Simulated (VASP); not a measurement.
# Ni (Fm-3m) in VASP: single point with r2SCAN

Aim: the single point of Ni with r2SCAN.

All numbers are computed with VASP 6.6.1; they aren't measurements. Logs are shortened: lines on timing, memory, paths and dates and some standing lists are left out, and cuts for length are marked.

## 1. The cell of the first run

Symmetry: Fm-3m, No. 225, cubic system. The conventional cell has a = 3.589 Å, b = 3.589 Å, c = 3.589 Å, α = 90.00°, β = 90.00°, γ = 90.00°. Within 3.3 Å of Ni (site symmetry m-3m) lie 12 Ni at 2.54 Å.

## 2. Single point, r2SCAN, collinear spin, ferromagnetic start

Input file POSCAR:

```
Ni
1.0
    0.0000000000      1.7945185613      1.7945185613
    1.7945185613      0.0000000000      1.7945185613
    1.7945185613      1.7945185613      0.0000000000
Ni
1
Direct
    0.0000000000      0.0000000000      0.0000000000
```

Input file INCAR.step1:

```
PREC = Accurate ; ENCUT = 660
ISMEAR = -1 ; SIGMA = 0.1
LREAL = F ; LASPH = T
NELM = 200 ; ISPIN = 2
MAGMOM = 1 ; LMAXMIX = 4
NBANDS = 15 ; GGA = PE
ALGO = Normal ; EDIFF = 1E-5
LWAVE = T ; LCHARG = F
GGA_COMPAT = F
```

Input file INCAR.step2:

```
PREC = Accurate ; ENCUT = 660
EDIFF = 1E-6 ; ISMEAR = -1
SIGMA = 0.1 ; LREAL = F
LASPH = T ; NELM = 200
ALGO = Normal ; ISIF = 2
LWAVE = F ; LCHARG = T
ISPIN = 2 ; MAGMOM = 1
LORBIT = 11 ; LMAXMIX = 4
METAGGA = R2SCAN ; LMIXTAU = T
LELF = T ; LVHAR = T
NBANDS = 15 ; ISTART = 1
GGA_COMPAT = F
```

Input file KPOINTS:

```
Automatic mesh
0
Gamma
  12 12 12
```

Potentials or basis: VASP PAW PBE potentials, release 64 (Ni).

Run with:

```bash
> cat potpaw_PBE.64/Ni/POTCAR > POTCAR
> cp INCAR.step1 INCAR
> mpirun -np 1 vasp_std > vasp.out
> cp INCAR.step2 INCAR
> mpirun -np 1 vasp_std > vasp.out
```

OUTCAR:

```text
PREC = Accurate
   ENCUT = 660
   EDIFF = 1E-6
   ISMEAR = -1
   LREAL = F
   LASPH = T
   NELM = 200
   ISIF = 2
   ISPIN = 2
   LORBIT = 11
   METAGGA = R2SCAN
   ISTART = 1

 ion  position               nearest neighbor table
   1  0.000  0.000  0.000-

  LATTYP: Found a face centered cubic cell.
 ALAT       =     3.5890371226

  Lattice vectors:

 A1 = (   0.0000000000,   1.7945185613,   1.7945185613)
 A2 = (   1.7945185613,   0.0000000000,   1.7945185613)
 A3 = (   1.7945185613,   1.7945185613,   0.0000000000)

Analysis of symmetry for initial positions (statically):
=====================================================================
 Subroutine PRICEL returns:
 Original cell was already a primitive cell.

 Routine SETGRP: Setting up the symmetry group for a
 face centered cubic supercell.

 Subroutine GETGRP returns: Found 48 space group operations
 (whereof 48 operations were pure point group operations)
 out of a pool of 48 trial point group operations.

The static configuration has the point symmetry O_h .

Analysis of symmetry for dynamics (positions and initial velocities):
=====================================================================
 Subroutine PRICEL returns:
 Original cell was already a primitive cell.

 Routine SETGRP: Setting up the symmetry group for a
 face centered cubic supercell.

 Subroutine GETGRP returns: Found 48 space group operations
 (whereof 48 operations were pure point group operations)
 out of a pool of 48 trial point group operations.

The dynamic configuration has the point symmetry O_h .

Analysis of structural, dynamic, and magnetic symmetry:
=====================================================================
 Subroutine PRICEL returns:
 Original cell was already a primitive cell.

 Routine SETGRP: Setting up the symmetry group for a
 face centered cubic supercell.

 Subroutine GETGRP returns: Found 48 space group operations
 (whereof 48 operations were pure point group operations)
 out of a pool of 48 trial point group operations.

The overall configuration has the point symmetry O_h .

 Subroutine INISYM returns: Found 48 space group operations
 (whereof 48 operations are pure point group operations),
 and found     1 'primitive' translations

----------------------------------------------------------------------------------------

                                     Primitive cell

  volume of cell :      11.5578

  direct lattice vectors                    reciprocal lattice vectors
     0.000000000  1.794518561  1.794518561    -0.278626263  0.278626263  0.278626263
     1.794518561  0.000000000  1.794518561     0.278626263 -0.278626263  0.278626263
     1.794518561  1.794518561  0.000000000     0.278626263  0.278626263 -0.278626263

  length of vectors
     2.537832487  2.537832487  2.537832487     0.482594843  0.482594843  0.482594843

  position of ions in fractional coordinates (direct lattice)
     0.000000000  0.000000000  0.000000000

  ion indices of the primitive-cell ions
   primitive index   ion index
                 1           1

----------------------------------------------------------------------------------------

 KPOINTS: Automatic mesh

Automatic generation of k-mesh.
 Grid dimensions read from file:
 generate k-points for:   12   12   12

 Generating k-lattice:

  Cartesian coordinates                     Fractional coordinates (reciprocal lattice)
    -0.023218855  0.023218855  0.023218855     0.083333333  0.000000000  0.000000000
     0.023218855 -0.023218855  0.023218855     0.000000000  0.083333333  0.000000000
     0.023218855  0.023218855 -0.023218855     0.000000000  0.000000000  0.083333333

  Length of vectors
     0.040216237  0.040216237  0.040216237

  Shift w.r.t. Gamma in fractional coordinates (k-lattice)
     0.000000000  0.000000000  0.000000000

 Subroutine IBZKPT returns following result:
 ===========================================

 Found     72 irreducible k-points:

 Following reciprocal coordinates:
            Coordinates               Weight
  0.000000  0.000000  0.000000      1.000000
  0.083333  0.000000  0.000000      8.000000
  0.166667  0.000000  0.000000      8.000000
  0.250000  0.000000  0.000000      8.000000
  0.333333  0.000000  0.000000      8.000000
  0.416667  0.000000  0.000000      8.000000
[... 16 lines left out ...]
  0.500000  0.166667  0.000000     24.000000
 -0.416667  0.166667  0.000000     24.000000
 [... further k-points ...]
   k-points           NKPTS =     72   k-points in BZ     NKDIM =     72   number of bands    NBANDS=     15
   number of dos      NEDOS =    301   number of ions     NIONS =      1
   total plane-waves  NPLWV =  13824
   dimension x,y,z NGX =    24 NGY =   24 NGZ =   24
   dimension x,y,z NGXF=    48 NGYF=   48 NGZF=   48
   ions per type =               1
   NGX,Y,Z   is equivalent  to a cutoff of  15.72, 15.72, 15.72 a.u.
   NGXF,Y,Z  is equivalent  to a cutoff of  31.44, 31.44, 31.44 a.u.
 SYSTEM =  unknown system
   PREC   = accura    normal or accurate (medium, high low for compatibility)
   ISTART =      1    job   : 0-new  1-cont  2-samecut
   ICHARG =      0    charge: 1-file 2-atom 10-const
   ISPIN  =      2    spin polarized calculation?
   LNONCOLLINEAR =      F non collinear calculations
   LSORBIT =      F    spin-orbit coupling
   LASPH  =      T    aspherical Exc in radial PAW
   ENCUT  =  660.0 eV  48.51 Ry    6.96 a.u.   5.32  5.32  5.32*2*pi/ulx,y,z
   NELM   =    200;   NELMIN=  2; NELMDL=  0     # of ELM steps
   EDIFF  = 0.1E-05   stopping-criterion for ELM
   LREAL  =      F    real-space projection
   EDIFFG = 0.1E-04   stopping-criterion for IOM
   NSW    =      0    number of steps for IOM
   IBRION =     -1    ionic relax: 0-MD 1-quasi-New 2-CG
   NFREE  =      0    steps in history (QN), initial steepest desc. (CG)
   ISIF   =      2    stress and relaxation
   ISYM   =      2    0-nonsym 1-usesym 2-fastsym
   POTIM  = 0.5000    time-step for ionic-motion
   TEBEG  =    0.0;   TEEND  =   0.0 temperature during run
   PSTRESS=    0.0 pullay stress
   NELECT =      10.0000    total number of electrons
   NUPDOWN=      -1.0000    fix difference up-down
   EMIN   =  10.00;   EMAX   =-10.00  energy-range for DOS
   EFERMI =   0.00;   METHOD = LEGACY
   ISMEAR =    -1;   SIGMA  =   0.10  broadening in eV -4-tet -1-fermi 0-gaus
   EFERMI_NEDOS =   21; number of points for ismear=-14 and -15
   IALGO  =     38    algorithm
   IMIX   =      4    mixing-type and parameters
     AMIX     =   0.40;   BMIX     =  1.00
     AMIX_MAG =   1.60;   BMIX_MAG =  1.00
  volume/ion in A,a.u.               =      11.56        78.00
  Fermi-wavevector in a.u.,A,eV,Ry     =   1.559972  2.947920 33.109961  2.433513
  Thomas-Fermi vector in A             =   2.663252
   LORBIT       =     11    0 simple, 1 ext, 2 COOP (PROOUT), +10 PAW based schemes
   METAGGA = R2SCAN    functional components
   LHFCALC =     F    Hartree Fock is set to
   AEXX    =    0.0000 exact exchange contribution
   IVDW    =     0    specifies the selected vdW correction
   LEPSILON=     F    determine dielectric tensor
   LRPA    =     F    only Hartree local field effects (RPA)
 spin polarized calculation
  energy-cutoff  :      660.00
  volume of cell :       11.56
 maximum number of plane-waves:       459
 NGX is ok and might be reduce to    24

 number of electron       9.9999999 magnetization       0.7417829

 Free energy of the ion-electron system (eV)
  ---------------------------------------------------
  ext. energy  EPLUGINS =         0.00000000
  ---------------------------------------------------
  free energy    TOTEN  =       -11.91352771 eV

  energy without entropy =      -11.87172205  energy(sigma->0) =      -11.89262488

 E-fermi :   8.4969     XC(G=0): -13.9763

 val. band max:        8.4614504082   @ k =   0.4167   0.2500   0.0000
 cond. band min:       8.5579905741   @ k =   0.5000   0.1667   0.0833
 fundamental gap:      0.0965401659
 Fermi energy:         8.4968821143

 spin component 1

 k-point     1 :       0.0000    0.0000    0.0000
  band No.  band energies     occupation
      1      -0.4728      1.00000
      2       5.6896      1.00000
      3       5.6896      1.00000
      4       5.6896      1.00000
      5       6.8934      1.00000
      6       6.8934      1.00000
      7      32.5025      0.00000
      8      36.1697      0.00000
      9      36.1697      0.00000
     10      36.1697      0.00000
     11      38.6159      0.00000
     12      38.6159      0.00000
     13      38.6159      0.00000
     14      42.2170      0.00000
     15      47.9945      0.00000
[... 397 lines left out ...]
 k-point    24 :      -0.4167    0.1667    0.0000
  band No.  band energies     occupation
      1       4.0487      1.00000
      2       5.4655      1.00000
      3       5.9861      1.00000
      4       6.1328      1.00000
      5       7.2828      0.99999
      6      10.4278      0.00000
      7      14.2702      0.00000
      8      25.0769      0.00000
      9      29.8675      0.00000
     10      31.1981      0.00000
     11      40.2105      0.00000
     12      40.8365      0.00000
     13      47.4473      0.00000
     14      49.8918      0.00000
     15      51.3235      0.00000

 [... further k-points ...]

 spin component 2

 k-point     1 :       0.0000    0.0000    0.0000
  band No.  band energies     occupation
      1      -0.7476      1.00000
      2       7.0647      1.00000
      3       7.0647      1.00000
      4       7.0647      1.00000
      5       7.6545      0.99978
      6       7.6545      0.99978
      7      32.2081      0.00000
      8      36.2764      0.00000
      9      36.2764      0.00000
     10      36.2764      0.00000
     11      38.9194      0.00000
     12      38.9194      0.00000
     13      38.9194      0.00000
     14      42.2719      0.00000
     15      48.5759      0.00000
[... 397 lines left out ...]
 k-point    24 :      -0.4167    0.1667    0.0000
  band No.  band energies     occupation
      1       4.8152      1.00000
      2       6.0783      1.00000
      3       6.9309      1.00000
      4       7.0395      1.00000
      5       8.6005      0.26192
      6      10.8469      0.00000
      7      14.8268      0.00000
      8      25.2044      0.00000
      9      30.0535      0.00000
     10      31.2841      0.00000
     11      40.4480      0.00000
     12      40.9472      0.00000
     13      47.8662      0.00000
     14      50.6893      0.00000
     15      51.9072      0.00000

 [... further k-points ...]

------------------------ aborting loop because EDIFF is reached ----------------------------------------

  FORCE on cell =-STRESS in cart. coord.  units (eV):
  Direction    XX          YY          ZZ          XY          YZ          ZX
  --------------------------------------------------------------------------------------
  -------------------------------------------------------------------------------------
  Total       -1.1421872     -1.1421872     -1.1421872     -0.0000000      0.0000000      0.0000000
  in kB     -158.3339421   -158.3339421   -158.3339421     -0.0000000      0.0000000      0.0000000
  external PRESSURE =    -158.3339421 kB  Pullay stress =       0.0000000 kB

 VOLUME and BASIS-vectors are now :
 -----------------------------------------------------------------------------
  energy-cutoff  :      660.00
  volume of cell :       11.56
      direct lattice vectors                 reciprocal lattice vectors
     0.000000000  1.794518561  1.794518561    -0.278626263  0.278626263  0.278626263
     1.794518561  0.000000000  1.794518561     0.278626263 -0.278626263  0.278626263
     1.794518561  1.794518561  0.000000000     0.278626263  0.278626263 -0.278626263

 POSITION                                       TOTAL-FORCE (eV/Angst)
 -----------------------------------------------------------------------------------
      0.00000      0.00000      0.00000        -0.000000     -0.000000     -0.000000
 -----------------------------------------------------------------------------------
    total drift:                               -0.000000      0.000000     -0.000000

  FREE ENERGIE OF THE ION-ELECTRON SYSTEM (eV)
  ---------------------------------------------------
  free  energy   TOTEN  =       -11.9135277136 eV

  energy  without entropy=      -11.8717220477  energy(sigma->0) =      -11.89262488

 total charge

# of ion       s       p       d       tot
------------------------------------------
    1        0.489   0.466   8.288   9.243

 magnetization (x)

# of ion       s       p       d       tot
------------------------------------------
    1       -0.010  -0.043   0.829   0.775
```

Wall time 2.1 min (1 thread of Intel Xeon 8481C, shared host); peak memory 0.17 GiB.

What came out:

- Free energy: -11.9135 eV
- Pressure: -15.8 GPa
- Net moment: 0.74 μB per cell
- Site moments: Ni +0.78 μB
- Valence electrons inside the program's atomic spheres: Ni 9.24

Caveat: the cell stands under tension; the PAW data sets were made with another functional, which shifts forces and pressure a little.
